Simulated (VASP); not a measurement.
Set up this calculation in VASP 6.6.1, as the native input.

```yaml
Task: single point
Functional: LDA
Potentials_or_basis: VASP PAW LDA potentials, release 64 (B, N)
Cutoff: 600 eV
k_mesh: 9 × 9 × 6
Occupations: gaussian, width 0.1 eV
Spin: no spin polarisation
Dipole_correction: no
Further_INCAR_settings: ALGO = Normal; EDIFF = 1e-06; NBANDS = 16
```

The structure of BN lies in POSCAR:

```
BN
1.0
    2.5238408604      0.0000000000      0.0000000000
   -1.2619204302      2.1857103002      0.0000000000
    0.0000000000      0.0000000000      4.1763011208
B N
2 2
Direct
    0.3333333333      0.6666666667     -0.0001425091
    0.6666666667      0.3333333333      0.4998574909
    0.3333333333      0.6666666667      0.3741425091
    0.6666666667      0.3333333333      0.8741425091
```

The input as run:

INCAR

```
SYSTEM = BN
ALGO     = Normal         ! electronic algorithm
EDIFF    = 1E-6           ! SCF threshold, eV
ENCUT    = 600            ! plane-wave cutoff, eV
GGA_COMPAT= .False.      
ISIF     = 2              ! what is computed and relaxed
ISMEAR   = 0              ! smearing method
LASPH    = .True.         ! aspherical terms in the spheres
LCHARG   = .True.         ! write CHGCAR
LELF     = .True.         ! ELF
LREAL    = .False.        ! projectors in reciprocal space
LVHAR    = .True.       
LWAVE    = .False.        ! write WAVECAR
NBANDS   = 16             ! bands
NELM     = 120            ! most SCF steps
PREC     = Accurate       ! precision mode
SIGMA    = 0.1            ! smearing width, eV
```

KPOINTS

```
k-points
0
Gamma
  9 9 6
  0 0 0
```

Potentials or basis: VASP PAW LDA potentials, release 64 (B, N).

The run is started by

```console
$ cat potpaw_LDA.64/B/POTCAR potpaw_LDA.64/N/POTCAR > POTCAR
$ mpirun -np 1 vasp_std > vasp.out
```

It gave:

```
Pressure               : 0.4 GPa
Largest force          : 0.010 eV/Å
Band gap on the k mesh : 4.90 eV (least direct gap 8.27 eV)
```

Run time: 9.8 s on 1 thread of Intel Xeon 8481C (shared host), peak memory 0.13 GiB.
